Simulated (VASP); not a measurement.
CuI:

```
I Cu
1.0
     0.00000    3.03150    3.03150
     3.03150    0.00000    3.03150
     3.03150    3.03150    0.00000
I Cu
1 1
Direct
  0.00000 0.00000 0.00000
  0.75000 0.75000 0.75000
```

Base run:

| Property | Result |
| --- | --- |
| Program | VASP 6.6.1 |
| Functional | PBE |
| Potentials or basis | VASP PAW PBE potentials, release 64 (I, Cu) |
| Cutoff | 520 eV |
| k mesh | 8 × 8 × 8 |
| Occupations | gaussian, width 0.01 eV |
| Spin | no spin polarisation |

Its results: band gap on the k mesh 1.14 eV; electronic dielectric tensor (diagonal) 6.54.

**Question.** The run is repeated on the same cell with these changes: functional from PBE to LDA; potentials or basis from VASP PAW PBE potentials, release 64 (I, Cu) to VASP PAW LDA potentials, release 64 (I, Cu). What comes out?

**Answer.** Band gap on the k mesh 1.00 eV; electronic dielectric tensor (diagonal) 6.91.

Caveats: spin-orbit coupling is left out, which moves the levels of the heavy elements.

Run times: of two timed runs behind this (inputs of 2 atoms), the shorter needed 3.1 min of wall time and the longer 3.7 min, on one MPI rank of Intel Xeon Platinum 8488C (Sapphire Rapids). Launch command: `mpirun -np 1 vasp_std > vasp.out`. The hosts were shared with other jobs, which can slow a run.
